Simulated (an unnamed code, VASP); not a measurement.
One calculation of Ga, two programs

INCAR

```
PREC = Accurate ; ENCUT = 500
EDIFF = 1E-6 ; ISMEAR = -1
SIGMA = 0.03 ; LREAL = F
LASPH = T ; NELM = 120
ALGO = Normal ; ISIF = 2
LWAVE = F ; LCHARG = F
GGA = PE ; NBANDS = 12
GGA_COMPAT = F
```

File KPOINTS:

```
Automatic mesh
0
Gamma
  13 13 13
```

Contents of POSCAR:

```
Ga
1.0
   -1.6879774911      1.6879774911      1.6879774911
    1.6879774911     -1.6879774911      1.6879774911
    1.6879774911      1.6879774911     -1.6879774911
Ga
1
Direct
    0.0000000000      0.0000000000      0.0000000000
```

Input for the unnamed code:

```yaml
crystal:
  lattice:
    - [-1.6879774911, 1.6879774911, 1.6879774911]
    - [1.6879774911, -1.6879774911, 1.6879774911]
    - [1.6879774911, 1.6879774911, -1.6879774911]
  atoms:
    - { symbol: Ga, position: [0.0, 0.0, 0.0] }
kpoints:
  mp_grid: { grid: [13, 13, 13] }
scf:
  occupations: { method: fermi_dirac, width: 0.03 }
hamiltonian:
  xc: pbe
  pseudopotentials: { kind: all_electron, lapw: { basis_error: 0.00025 } }
output:
  forces: true
  stress: true
  eigenvalues: true
```

Alike in both runs: task single point; functional PBE; k mesh 13 × 13 × 13; occupations fermi-dirac, width 0.03 eV; no spin polarisation.

|  | VASP | unnamed code |
| --- | --- | --- |
| version | VASP 6.6.1 | unnamed code |
| potentials or method | VASP PAW PBE potentials, release 64 (Ga_d), cutoff 500 eV | all-electron LAPW, scalar-relativistic |

```tsv
	VASP	unnamed code	unnamed code less VASP
pressure (GPa)	-0.2	-0.2	-0.03
```

The unnamed code ran all-electron here, and VASP with PAW potentials.

Cost of the runs:

|  | unnamed code | VASP |
| --- | --- | --- |
| wall time | 6.5 s | not given |
| run on | 1 thread | 1 core |
| processor | Arm Neoverse V2 | Intel Xeon Platinum 8375C (Ice Lake) |
| launch command | `dft run input.yaml --threads 1 --pin off --max-ram 2048MiB --backend cpu --events-out ev --progress --plain --runs-dir out` | `mpirun -np 1 vasp_std > vasp.out` |

Each time is that of a single run on a shared host, so it is rough. A run may also have computed things that aren't shown. The unnamed code was a development build.
